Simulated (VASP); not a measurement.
A run of VASP 6.6.1 is set up as follows.

Contents of POSCAR:

```
AlP
1.0
    0.0000000000      2.7524869036      2.7524869036
    2.7524869036      0.0000000000      2.7524869036
    2.7524869036      2.7524869036      0.0000000000
P Al
1 1
Direct
    0.7500000000      0.7500000000      0.7500000000
    0.0000000000      0.0000000000      0.0000000000
```

Contents of INCAR.step1:

```
GGA      = PS             # functional
ISMEAR   = 0              # smearing method
SIGMA    = 0.03           # smearing width, eV
LWAVE    = F              # write WAVECAR
LCHARG   = F              # write CHGCAR
NSW      = 80             # ionic steps
PREC     = Accurate       # precision mode
LASPH    = T              # aspherical terms in the spheres
LREAL    = F              # projectors in reciprocal space
ALGO     = Normal         # electronic algorithm
EDIFF    = 1E-7           # SCF threshold, eV
NELM     = 120            # most SCF steps
GGA_COMPAT= F            
IBRION   = 2              # ionic algorithm
ISIF     = 3              # what is computed and relaxed
EDIFFG   = -0.002         # ionic threshold
NELMIN   = 4            
ENCUT    = 680            # plane-wave cutoff, eV
EFERMI   = MIDGAP       
POTIM    = 0.5            # step
```

The input INCAR.step4:

```
GGA      = PS             # functional
ISMEAR   = 0              # smearing method
SIGMA    = 0.03           # smearing width, eV
LWAVE    = F              # write WAVECAR
LCHARG   = F              # write CHGCAR
PREC     = Accurate       # precision mode
LASPH    = T              # aspherical terms in the spheres
LREAL    = F              # projectors in reciprocal space
ALGO     = Normal         # electronic algorithm
EDIFF    = 1E-7           # SCF threshold, eV
NELM     = 120            # most SCF steps
GGA_COMPAT= F            
ISIF     = 2              # what is computed and relaxed
ENCUT    = 680            # plane-wave cutoff, eV
EFERMI   = MIDGAP
```

KPOINTS

```
Automatic mesh
0
Gamma
  9 9 9
  0 0 0
```

Potentials or basis: VASP PAW PBE potentials, release 64 (P, Al).

Command:

```console
$ cat potpaw_PBE.64/P/POTCAR potpaw_PBE.64/Al/POTCAR > POTCAR
$ cp INCAR.step1 INCAR
$ cp POSCAR.step1 POSCAR
$ mpirun -np 1 vasp_std > vasp.out
$ cp CONTCAR POSCAR
$ mpirun -np 1 vasp_std > vasp.out
$ cp CONTCAR POSCAR
$ mpirun -np 1 vasp_std > vasp.out
$ cp CONTCAR POSCAR
$ cp INCAR.step4 INCAR
$ mpirun -np 1 vasp_std > vasp.out
```

(1) Predict the relaxed cell.

(2) Predict the band gap on the k mesh.

(3) What does it give for the space group after relaxing (to 0.1 Å)?

## Answers

(1) a = 3.869 Å, b = 3.869 Å, c = 3.869 Å, α = 60.00°, β = 60.00°, γ = 60.00°.

(2) 1.53 eV (least direct gap 3.15 eV).

(3) F-43m (No. 216).

Caveat: an odd mesh through Γ misses points on the zone boundary, where band edges can lie.

Time and hardware: the PBEsol cell relaxation behind this (2 atoms in its input) needed 42 s of wall time on one MPI rank of Intel Xeon 6975P-C (Granite Rapids). The host was shared with other jobs, which can slow a run.
